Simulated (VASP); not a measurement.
# Zr3S2 (P-6m2) in VASP: relaxation of cell and atoms with PBE

Aim: the relaxation of cell and atoms of Zr3S2 with PBE.

Everything below comes from runs of VASP 6.6.1. Logs are shortened: lines on timing, memory, paths and dates and some standing lists are left out, and cuts for length are marked.

## 1. The cell of the first run

It takes space group P-6m2 (No. 187, hexagonal). The conventional cell has a = 4.427 Å, b = 4.427 Å, c = 5.436 Å, α = 90.00°, β = 90.00°, γ = 120.00°. Zr (site symmetry 3m) has 5 Zr at 2.67 to 2.91 Å and 6 S at 2.88 to 2.91 Å within 3.5 Å. Within 3.4 Å of Zr (site symmetry -6m2) lie 5 S at 2.56 to 2.72 Å and 6 Zr at 2.91 Å. Within 3.8 Å of S (site symmetry -6m2) lie 8 Zr at 2.72 to 2.88 Å and 6 S at 3.73 Å. S (site symmetry -6m2) has 9 Zr at 2.56 to 2.91 Å within 3.4 Å.

The cell was generated, and may not be a known phase.

## 2. Relaxation of cell and atoms, PBE

INCAR reads:

```
SYSTEM = Zr3S2
ALGO = Normal ; EDIFF = 1E-7
EDIFFG = -0.08 ; ENCUT = 500
GGA = PE ; GGA_COMPAT = .FALSE.
IBRION = 2 ; ISIF = 3
ISMEAR = 0 ; LASPH = .TRUE.
LCHARG = .FALSE. ; LREAL = .FALSE.
LWAVE = .FALSE. ; NELM = 120
NELMIN = 4 ; NSW = 36
PREC = Accurate ; SIGMA = 0.2
```

KPOINTS reads:

```
k-points
0
G
  4 4 3
  0 0 0
```

POSCAR reads:

```
Zr3S2
1.0
    4.4267120700      0.0000000000      0.0000000000
   -2.2133560400      3.8336451100      0.0000000000
    0.0000000000      0.0000000000      5.4358420200
Zr S
3 2
Direct
    0.0000000000      0.0000000000      0.7454000100
    0.0000000000      0.0000000000      0.2545999900
    0.6666666700      0.3333333300      0.0000000000
    0.6666666700      0.3333333300      0.5000000000
    0.3333333300      0.6666666700      0.0000000000
```

Potentials or basis: VASP PAW PBE potentials, release 64 (Zr_sv, S).

Launch:

```
> cat potpaw_PBE.64/Zr_sv/POTCAR potpaw_PBE.64/S/POTCAR > POTCAR
> mpirun -np 1 vasp_std > vasp.out
```

OUTCAR:

```text
SYSTEM = Zr3S2
   EDIFF = 1E-7
   EDIFFG = -0.08
   ENCUT = 500
   GGA = PE
   IBRION = 2
   ISIF = 3
   ISMEAR = 0
   LASPH = .TRUE.
   LREAL = .FALSE.
   NELM = 120
   NELMIN = 4
   NSW = 36
   PREC = Accurate

 ion  position               nearest neighbor table
   1  0.000  0.000  0.745-   2 2.67   2 2.77   4 2.88   4 2.88   4 2.88   5 2.91   3 2.91   3 2.91
                             5 2.91   5 2.91   3 2.91
   2  0.000  0.000  0.255-   1 2.67   1 2.77   4 2.88   4 2.88   4 2.88   3 2.91   5 2.91   3 2.91
                             5 2.91   5 2.91   3 2.91
   3  0.667  0.333  0.000-   5 2.56   5 2.56   5 2.56   4 2.72   4 2.72   1 2.91   2 2.91   1 2.91
                             2 2.91   1 2.91   2 2.91
   4  0.667  0.333  0.500-   3 2.72   3 2.72   1 2.88   2 2.88   1 2.88   2 2.88   1 2.88   2 2.88

   5  0.333  0.667  0.000-   3 2.56   3 2.56   3 2.56   1 2.91   2 2.91   2 2.91   1 2.91   2 2.91
                             1 2.91

  LATTYP: Found a hexagonal cell.
 ALAT       =     4.4267120700
 C/A-ratio  =     1.2279637650

  Lattice vectors:

 A1 = (   4.4267120700,   0.0000000000,   0.0000000000)
 A2 = (  -2.2133560400,   3.8336451100,   0.0000000000)
 A3 = (   0.0000000000,   0.0000000000,   5.4358420200)

Analysis of symmetry for initial positions (statically):
=====================================================================
 Subroutine PRICEL returns:
 Original cell was already a primitive cell.

 Routine SETGRP: Setting up the symmetry group for a
 hexagonal supercell.

 Subroutine GETGRP returns: Found 12 space group operations
 (whereof 12 operations were pure point group operations)
 out of a pool of 24 trial point group operations.

The static configuration has the point symmetry D_3h.

Analysis of symmetry for dynamics (positions and initial velocities):
=====================================================================
 Subroutine PRICEL returns:
 Original cell was already a primitive cell.

 Routine SETGRP: Setting up the symmetry group for a
 hexagonal supercell.

 Subroutine GETGRP returns: Found 12 space group operations
 (whereof 12 operations were pure point group operations)
 out of a pool of 24 trial point group operations.

The dynamic configuration has the point symmetry D_3h.

 Subroutine INISYM returns: Found 12 space group operations
 (whereof 12 operations are pure point group operations),
 and found     1 'primitive' translations

----------------------------------------------------------------------------------------

                                     Primitive cell

  volume of cell :      92.2486

  direct lattice vectors                    reciprocal lattice vectors
     4.426712070  0.000000000  0.000000000     0.225901297  0.130424175  0.000000000
    -2.213356040  3.833645110  0.000000000     0.000000000  0.260848350  0.000000000
     0.000000000  0.000000000  5.435842020     0.000000000  0.000000000  0.183964140
[... 63 lines left out ...]
 SYSTEM =  Zr3S2
   PREC   = accura    normal or accurate (medium, high low for compatibility)
   ISTART =      0    job   : 0-new  1-cont  2-samecut
   ICHARG =      2    charge: 1-file 2-atom 10-const
   ISPIN  =      1    spin polarized calculation?
   LNONCOLLINEAR =      F non collinear calculations
   LSORBIT =      F    spin-orbit coupling
   LASPH  =      T    aspherical Exc in radial PAW
   ENCUT  =  500.0 eV  36.75 Ry    6.06 a.u.   8.07  8.07  9.91*2*pi/ulx,y,z
   NELM   =    120;   NELMIN=  4; NELMDL= -5     # of ELM steps
   EDIFF  = 0.1E-06   stopping-criterion for ELM
   LREAL  =      F    real-space projection
   EDIFFG = -.8E-01   stopping-criterion for IOM
   NSW    =     36    number of steps for IOM
   IBRION =      2    ionic relax: 0-MD 1-quasi-New 2-CG
   NFREE  =      1    steps in history (QN), initial steepest desc. (CG)
   ISIF   =      3    stress and relaxation
   ISYM   =      2    0-nonsym 1-usesym 2-fastsym
   POTIM  = 0.5000    time-step for ionic-motion
   TEBEG  =    0.0;   TEEND  =   0.0 temperature during run
   PSTRESS=    0.0 pullay stress
   NELECT =      48.0000    total number of electrons
   NUPDOWN=      -1.0000    fix difference up-down
   EMIN   =  10.00;   EMAX   =-10.00  energy-range for DOS
   EFERMI =   0.00;   METHOD = LEGACY
   ISMEAR =     0;   SIGMA  =   0.20  broadening in eV -4-tet -1-fermi 0-gaus
   EFERMI_NEDOS =   21; number of points for ismear=-14 and -15
   IALGO  =     38    algorithm
   IMIX   =      4    mixing-type and parameters
     AMIX     =   0.40;   BMIX     =  1.00
     AMIX_MAG =   1.60;   BMIX_MAG =  1.00
  volume/ion in A,a.u.               =      18.45       124.50
  Fermi-wavevector in a.u.,A,eV,Ry     =   1.316746  2.488289 23.590043  1.733819
  Thomas-Fermi vector in A             =   2.446836
   LORBIT       =      0    0 simple, 1 ext, 2 COOP (PROOUT), +10 PAW based schemes
   GGA     = PE    functional components
   LHFCALC =     F    Hartree Fock is set to
   AEXX    =    0.0000 exact exchange contribution
   IVDW    =     0    specifies the selected vdW correction
   LEPSILON=     F    determine dielectric tensor
   LRPA    =     F    only Hartree local field effects (RPA)
 conjugate gradient relaxation of ions
 non-spin polarized calculation
 Gauss-broadening in eV      SIGMA  =   0.20
  energy-cutoff  :      500.00
  volume of cell :       92.25
 maximum number of plane-waves:      2350
   NGX = 17   NGY = 17   NGZ = 19

--------------------------------------- Ionic step        1  -------------------------------------------

 number of electron      48.0000001 magnetization

 Free energy of the ion-electron system (eV)
  ---------------------------------------------------
  ext. energy  EPLUGINS =         0.00000000
  ---------------------------------------------------
  free energy    TOTEN  =       -36.54233058 eV

  energy without entropy =      -36.44583581  energy(sigma->0) =      -36.49408320

 E-fermi :  10.1176     XC(G=0): -11.2598

 val. band max:       10.0642662033   @ k =   0.2500  -0.0000   0.3333
 cond. band min:      10.1443446464   @ k =   0.2500  -0.0000   0.0000
 fundamental gap:      0.0800784431
 Fermi energy:        10.1176075558

 k-point     1 :       0.0000    0.0000    0.0000
  band No.  band energies     occupation
      1     -38.6832      2.00000
      2     -38.3578      2.00000
      3     -37.9228      2.00000
      4     -17.6195      2.00000
      5     -17.0333      2.00000
      6     -17.0333      2.00000
[... 392 lines left out ...]
--------------------------------------- Ionic step        5  -------------------------------------------

 number of electron      48.0000001 magnetization

 Free energy of the ion-electron system (eV)
  ---------------------------------------------------
  ext. energy  EPLUGINS =         0.00000000
  ---------------------------------------------------
  free energy    TOTEN  =       -36.76739803 eV

  energy without entropy =      -36.67560817  energy(sigma->0) =      -36.72150310

 E-fermi :   9.2806     XC(G=0): -10.9196

 val. band max:        9.2320334505   @ k =   0.5000  -0.0000   0.3333
 cond. band min:       9.3094402555   @ k =   0.2500  -0.0000   0.0000
 fundamental gap:      0.0774068050
 Fermi energy:         9.2806261742

 k-point     1 :       0.0000    0.0000    0.0000
  band No.  band energies     occupation
      1     -39.6466      2.00000
      2     -39.4271      2.00000
      3     -38.9241      2.00000
      4     -18.3269      2.00000
      5     -17.9184      2.00000
      6     -17.9184      2.00000
[... 269 lines left out ...]
  FREE ENERGIE OF THE ION-ELECTRON SYSTEM (eV)
  ---------------------------------------------------
  free  energy   TOTEN  =       -36.7673980263 eV

  energy  without entropy=      -36.6756081699  energy(sigma->0) =      -36.72150310

 reached required accuracy - stopping structural energy minimisation
```

It took 89 s on 1 thread of Intel Xeon 8481C, shared host; peak memory 0.2 GiB.

What came out:

- Free energy: -36.7674 eV
- Relaxed volume: 19.82 Å³/atom
- Relaxed cell: a = 4.498 Å, b = 4.498 Å, c = 5.656 Å, α = 90.00°, β = 90.00°, γ = 120.00°
- Space group after relaxing (to 0.1 Å): P-6m2 (No. 187)
- Energy gained by relaxing: 45.0 meV/atom
- Ionic steps: 5
- Pressure after relaxing: 0.0 GPa
- Largest force after relaxing: 0.054 eV/Å
- Band gap on the k mesh: zero (bands 24 and 25 overlap by 1.20 eV)

Forces on the atoms (eV/Å):
```
Zr   0.000  0.000 -0.054
Zr   0.000  0.000  0.054
Zr   0.000  0.000  0.000
S    0.000  0.000  0.000
S    0.000  0.000  0.000
```

The path:
| step | energy change (eV) | largest force (eV/Å) | pressure (GPa) | volume (Å³) |
| --- | --- | --- | --- | --- |
| 1 | 0.0000 | 0.6122 | 9.35 | 92.25 |
| 2 | -0.0254 | 0.3544 | -6.93 | 107.35 |
| 3 | -0.2217 | 0.0276 | -0.33 | 99.54 |
| 4 | -0.2217 | 0.0369 | -0.17 | 99.39 |
| 5 | -0.2251 | 0.0537 | 0.01 | 99.11 |

Final structure:
```
Zr S
1.0
     4.49846    0.00000    0.00000
    -2.24923    3.89578    0.00000
     0.00000    0.00000    5.65557
Zr S
3 2
Direct
  0.00000 0.00000 0.74229
  0.00000 0.00000 0.25771
  0.66667 0.33333 0.00000
  0.66667 0.33333 0.50000
  0.33333 0.66667 0.00000
```

Caveat: the k points lie up to 0.40 Å⁻¹ apart in the final cell, too coarse for converged energies and pressures of a metal; the relaxation stopped at a loose force limit of 0.08 eV/Å, so its end isn't a converged minimum.

The gap in the log of VASP goes by the Fermi energy; the results here count the filled bands.